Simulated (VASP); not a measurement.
# P (P6_3/mmc) in VASP: further runs, part 2 of 2

VASP 6.6.1. Earlier steps stand in the parts before.

### 3 Relaxation of shape and atoms at fixed volume, PBE

This run uses another cell than the first one, of 8.42 Å³/atom.

Input file INCAR:

```
SYSTEM = P
ALGO = Normal
EDIFF = 1E-6
EDIFFG = -0.005
ENCUT = 600
GGA = PE
IBRION = 2
ISIF = 4
ISMEAR = -1
LASPH = .TRUE.
LCHARG = .FALSE.
LREAL = .FALSE.
LWAVE = .FALSE.
NELM = 100
NSW = 50
PREC = Accurate
SIGMA = 0.05
```

Input file KPOINTS:

```
k-points
0
G
  17 17 10
  0 0 0
```

Input file POSCAR:

```
P
1.0
    2.2562743436      0.0000000000      0.0000000000
   -1.1281371718      1.9539908995      0.0000000000
    0.0000000000      0.0000000000      3.8209469293
P
2
Direct
    0.3333333333      0.6666666667      0.2500000000
    0.6666666667      0.3333333333      0.7500000000
```

Potentials or basis: VASP PAW PBE potentials, release 64 (P).

Launch:

```
cat potpaw_PBE.64/P/POTCAR > POTCAR
mpirun -np 1 vasp_std > vasp.out
```

OUTCAR:

```text
SYSTEM = P
   EDIFF = 1E-6
   EDIFFG = -0.005
   ENCUT = 600
   GGA = PE
   IBRION = 2
   ISIF = 4
   ISMEAR = -1
   LASPH = .TRUE.
   LREAL = .FALSE.
   NELM = 100
   NSW = 50
   PREC = Accurate

 ion  position               nearest neighbor table
   1  0.333  0.667  0.250-   2 2.31   2 2.31   2 2.31   2 2.31   2 2.31   2 2.31
   2  0.667  0.333  0.750-   1 2.31   1 2.31   1 2.31   1 2.31   1 2.31   1 2.31

  LATTYP: Found a hexagonal cell.
 ALAT       =     2.2562743436
 C/A-ratio  =     1.6934762123

  Lattice vectors:

 A1 = (   2.2562743436,   0.0000000000,   0.0000000000)
 A2 = (  -1.1281371718,   1.9539908995,   0.0000000000)
 A3 = (   0.0000000000,   0.0000000000,   3.8209469293)

Analysis of symmetry for initial positions (statically):
=====================================================================
 Subroutine PRICEL returns:
 Original cell was already a primitive cell.

 Routine SETGRP: Setting up the symmetry group for a
 hexagonal supercell.

 Subroutine GETGRP returns: Found 24 space group operations
 (whereof 12 operations were pure point group operations)
 out of a pool of 24 trial point group operations.

The static configuration has the point symmetry D_3d.
 The point group associated with its full space group is D_6h.

Analysis of symmetry for dynamics (positions and initial velocities):
=====================================================================
 Subroutine PRICEL returns:
 Original cell was already a primitive cell.

 Routine SETGRP: Setting up the symmetry group for a
 hexagonal supercell.

 Subroutine GETGRP returns: Found 24 space group operations
 (whereof 12 operations were pure point group operations)
 out of a pool of 24 trial point group operations.

The dynamic configuration has the point symmetry D_3d.
 The point group associated with its full space group is D_6h.

 Subroutine INISYM returns: Found 24 space group operations
 (whereof 12 operations are pure point group operations),
 and found     1 'primitive' translations

[... 134 lines left out ...]

 number of electron      10.0000002 magnetization

 Free energy of the ion-electron system (eV)
  ---------------------------------------------------
  ext. energy  EPLUGINS =         0.00000000
  ---------------------------------------------------
  free energy    TOTEN  =        -5.73525301 eV

  energy without entropy =       -5.72981262  energy(sigma->0) =       -5.73253281

------------------------ aborting loop because EDIFF is reached ----------------------------------------

  FORCE on cell =-STRESS in cart. coord.  units (eV):
  Direction    XX          YY          ZZ          XY          YZ          ZX
  --------------------------------------------------------------------------------------
  -------------------------------------------------------------------------------------
  Total       15.3308981     15.3308981     13.3453690      0.0000000      0.0000000      0.0000000
  in kB     1458.1182046   1458.1182046   1269.2749855      0.0000000      0.0000000      0.0000000
  external PRESSURE =    1395.1704649 kB  Pullay stress =       0.0000000 kB
[... 131 lines left out ...]
--------------------------------------- Ionic step        5  -------------------------------------------

 number of electron       9.9999999 magnetization

 Free energy of the ion-electron system (eV)
  ---------------------------------------------------
  ext. energy  EPLUGINS =         0.00000000
  ---------------------------------------------------
  free energy    TOTEN  =        -5.75549300 eV

  energy without entropy =       -5.75060174  energy(sigma->0) =       -5.75304737

 E-fermi :  19.6383     XC(G=0): -14.0009

 val. band max:       19.6364950501   @ k =   0.4706   0.0588   0.1000
 cond. band min:      19.6673720151   @ k =   0.4118   0.0588   0.0000
 fundamental gap:      0.0308769650
 Fermi energy:        19.6383363679

 k-point     1 :       0.0000    0.0000    0.0000
  band No.  band energies     occupation
      1      -3.9176      2.00000
      2       6.0201      2.00000
      3       6.0563      2.00000
      4      28.3112      0.00000
      5      28.3112      0.00000
      6      29.7346      0.00000
      7      29.7346      0.00000
      8      31.4255      0.00000
      9      32.9396      0.00000
[... 265 lines left out ...]
 k-point    24 :       0.1765    0.1765    0.0000
  band No.  band energies     occupation
      1      -0.5127      2.00000
      2       9.2282      2.00000
      3       9.2639      2.00000
      4      16.0353      2.00000
      5      16.1649      2.00000
      6      24.3348      0.00000
      7      24.7123      0.00000
      8      25.5602      0.00000
      9      27.2641      0.00000

 [... further k-points ...]

------------------------ aborting loop because EDIFF is reached ----------------------------------------

  FORCE on cell =-STRESS in cart. coord.  units (eV):
  Direction    XX          YY          ZZ          XY          YZ          ZX
  --------------------------------------------------------------------------------------
  -------------------------------------------------------------------------------------
  Total       14.6032262     14.6032262     14.5901329     -0.0000000     -0.0000000      0.0000000
  in kB     1388.9094924   1388.9094925   1387.6641951     -0.0000000     -0.0000000      0.0000000
  external PRESSURE =    1388.4943933 kB  Pullay stress =       0.0000000 kB
[... 17 lines left out ...]
  FREE ENERGIE OF THE ION-ELECTRON SYSTEM (eV)
  ---------------------------------------------------
  free  energy   TOTEN  =        -5.7554929974 eV

  energy  without entropy=       -5.7506017389  energy(sigma->0) =       -5.75304737

 reached required accuracy - stopping structural energy minimisation
```

OSZICAR:

```text
N       E                     dE             d eps       ncg     rms          rms(c)
DAV:   1     0.287067912191E+02    0.28707E+02   -0.58801E+03  3580   0.116E+03
DAV:   2    -0.490049000805E+01   -0.33607E+02   -0.32111E+02  5365   0.148E+02
[... 29 lines left out ...]
   4 F= -.57554796E+01 E0= -.57529756E+01  d E =-.202266E-01
       N       E                     dE             d eps       ncg     rms          rms(c)
DAV:   1    -0.575550810375E+01   -0.28629E-04   -0.12638E-03  4571   0.254E-01    0.249E-02
DAV:   2    -0.575549786521E+01    0.10239E-04   -0.28750E-05  4016   0.514E-02    0.128E-02
DAV:   3    -0.575549295127E+01    0.49139E-05   -0.11265E-05  4395   0.246E-02    0.151E-03
DAV:   4    -0.575549299744E+01   -0.46176E-07   -0.49228E-07  1915   0.673E-03
   5 F= -.57554930E+01 E0= -.57530474E+01  d E =-.202400E-01
```

CONTCAR:

```text
P
   1.00000000000000
     2.2778553912470203    0.0000000000000000    0.0000000000000000
    -1.1389276956235102    1.9726806350184523    0.0000000000000000
     0.0000000000000000    0.0000000000000000    3.7488884367361064
  P
     2
Direct
     0.3333333332999970    0.6666666667000030    0.2500000000000000
     0.6666666667000030    0.3333333332999970    0.7500000000000000

  0.00000000E+00  0.00000000E+00  0.00000000E+00
  0.00000000E+00  0.00000000E+00  0.00000000E+00
```

It took 56 s on 1 thread of Intel Xeon Platinum 8259CL at 2.50GHz (Skylake/Cascade Lake), shared host; peak memory 0.15 GiB.

Results:

* Free energy: -5.7555 eV
* Energy gained by relaxing: 10.1 meV/atom
* Ionic steps: 5
* Pressure after relaxing: 138.8 GPa
* Band gap on the k mesh: zero (bands 5 and 6 overlap by 18.25 eV)

The path:
```tsv
step	energy change (eV)	largest force (eV/Å)	pressure (GPa)	volume (Å³)
1	0.0000	0.0000	139.52	16.85
2	-0.0152	0.0000	138.52	16.85
3	-0.0201	0.0000	138.83	16.85
4	-0.0202	0.0000	138.84	16.85
5	-0.0202	0.0000	138.85	16.85
```

Final structure:
```
CELL_PARAMETERS angstrom
2.27786 0.00000 0.00000
-1.13893 1.97268 0.00000
0.00000 0.00000 3.74889
ATOMIC_POSITIONS crystal
P 0.33333 0.66667 0.25000
P 0.66667 0.33333 0.75000
```

Levels at points of the mesh, in eV from the Fermi level:
| k point | band 1 | band 2 | band 3 | band 4 | band 5 | band 6 | band 7 | band 8 | band 9 |
| --- | --- | --- | --- | --- | --- | --- | --- | --- | --- |
| (0.00, 0.00, 0.00) | -23.56 | -13.62 | -13.58 | 8.67 | 8.67 | 10.10 | 10.10 | 11.79 | 13.30 |
| (0.00, 0.00, 0.50) | -21.03 | -21.03 | -1.75 | -1.75 | 10.73 | 10.73 | 10.73 | 10.73 | 12.33 |

### 4 Relaxation of shape and atoms at fixed volume, PBE

This run uses another cell than the first one, of 9.87 Å³/atom.

Input file INCAR:

```
  PREC = Accurate
  ENCUT = 600
  EDIFF = 1E-7
  ISMEAR = -1
  SIGMA = 0.05
  LREAL = F
  LASPH = T
  NELM = 100
  ALGO = Normal
  ISIF = 4
  LWAVE = F
  LCHARG = F
  GGA = PE
  IBRION = 2
  NSW = 50
  EDIFFG = -0.005
```

Input file KPOINTS:

```
Automatic mesh
0
Gamma
  17 17 10
```

Input file POSCAR:

```
P
1.0
    2.3791338606      0.0000000000      0.0000000000
   -1.1895669303      2.0603903623      0.0000000000
    0.0000000000      0.0000000000      4.0290065988
P
2
Direct
    0.3333333333      0.6666666667      0.2500000000
    0.6666666667      0.3333333333      0.7500000000
```

Launch:

```
cat potpaw_PBE.64/P/POTCAR > POTCAR
mpirun -np 1 vasp_std > vasp.out
```

It took 70 s on 1 thread of Intel Xeon Platinum 8259CL at 2.50GHz (Skylake/Cascade Lake), shared host; peak memory 0.16 GiB.

It converged, with:

```
Free energy               : -7.6030 eV
Energy gained by relaxing : 3.1 meV/atom
Ionic steps               : 5
Pressure after relaxing   : 72.2 GPa
Band gap on the k mesh    : zero (bands 5 and 6 overlap by 16.04 eV)
```

The path:
```tsv
step	energy change (eV)	largest force (eV/Å)	pressure (GPa)	volume (Å³)
1	0.0000	0.0000	72.56	19.75
2	-0.0044	0.0000	72.02	19.75
3	-0.0062	0.0000	72.22	19.75
4	-0.0062	0.0000	72.24	19.75
5	-0.0062	0.0000	72.24	19.75
```

Final structure:
```xyz
2
Lattice="2.3917 0.0000 0.0000 -1.1958 2.0713 0.0000 0.0000 0.0000 3.9868" Properties=species:S:1:pos:R:3 pbc="T T T"
P     0.0000    1.3808    0.9967
P     1.1958    0.6904    2.9901
```

Levels at points of the mesh, in eV from the Fermi level:
| k point | band 1 | band 2 | band 3 | band 4 | band 5 | band 6 | band 7 | band 8 | band 9 |
| --- | --- | --- | --- | --- | --- | --- | --- | --- | --- |
| (0.00, 0.00, 0.00) | -21.10 | -12.70 | -11.80 | 7.74 | 7.74 | 9.60 | 9.60 | 10.66 | 11.32 |
| (0.00, 0.00, 0.50) | -18.87 | -18.87 | -1.68 | -1.68 | 9.41 | 9.41 | 9.41 | 9.41 | 12.06 |

### 5 Overview

```tsv
cell	gap on the mesh (eV)	pressure (GPa)
relaxed from a = 2.147, b = 2.147, c = 3.637 Å, angles 90.0, 90.0, 120.0°, 2 atoms	none	236.6
relaxed from a = 2.256, b = 2.256, c = 3.821 Å, angles 90.0, 90.0, 120.0°, 2 atoms	none	138.8
relaxed from a = 2.379, b = 2.379, c = 4.029 Å, angles 90.0, 90.0, 120.0°, 2 atoms	none	72.2
```

Alike in all rows: task relaxation of shape and atoms at fixed volume; level PBE; potentials or basis VASP PAW PBE potentials, release 64 (P); no spin polarisation; k mesh 17 × 17 × 10; cutoff (eV) 600; smearing fermi-dirac 0.05 eV.

Absolute energies hang on the potentials; compare differences alone.

The gap in the log of VASP goes by the Fermi energy; the results here count the filled bands.